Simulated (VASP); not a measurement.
A run of VASP 6.6.1:

Contents of POSCAR:

```
NbH2
1.0
    0.0000000000      2.2845582332      2.2845582332
    2.2845582332      0.0000000000      2.2845582332
    2.2845582332      2.2845582332      0.0000000000
Nb H
1 2
Direct
   -0.0187500000      0.0062500000      0.0062500000
    0.2687500000      0.2437500000      0.2437500000
    0.7500000000      0.7500000000      0.7500000000
```

Contents of INCAR.step1:

```
SYSTEM = NbH2
PREC = Accurate ; ENCUT = 550
ISMEAR = -1 ; SIGMA = 0.05
LREAL = .False. ; LASPH = .True.
NELM = 120 ; NBANDS = 14
GGA = PE ; ALGO = Normal
EDIFF = 1E-5 ; LWAVE = .True.
LCHARG = .False. ; GGA_COMPAT = .False.
```

File INCAR.step2:

```
SYSTEM = NbH2
PREC = Accurate ; ENCUT = 550
EDIFF = 1E-6 ; ISMEAR = -1
SIGMA = 0.05 ; LREAL = .False.
LASPH = .True. ; NELM = 120
ALGO = Normal ; ISIF = 2
LWAVE = .False. ; LCHARG = .False.
METAGGA = R2SCAN ; LMIXTAU = .True.
NBANDS = 14 ; ISTART = 1
GGA_COMPAT = .False.
```

KPOINTS

```
regular mesh
0
Gamma
  10 10 10
  0 0 0
```

Potentials or basis: VASP PAW PBE potentials, release 64 (Nb_sv, H).

Run with:

```bash
$ cat potpaw_PBE.64/Nb_sv/POTCAR potpaw_PBE.64/H/POTCAR > POTCAR
$ cp INCAR.step1 INCAR
$ mpirun -np 1 vasp_std > vasp.out
$ cp INCAR.step2 INCAR
$ mpirun -np 1 vasp_std > vasp.out
```

Hardware: 1 thread of Intel Xeon 8481C (shared host).

How long does it take, and how much memory?

Run time: 7.2 min on 1 thread of Intel Xeon 8481C (shared host), peak memory 0.19 GiB. Counts: k points 116.
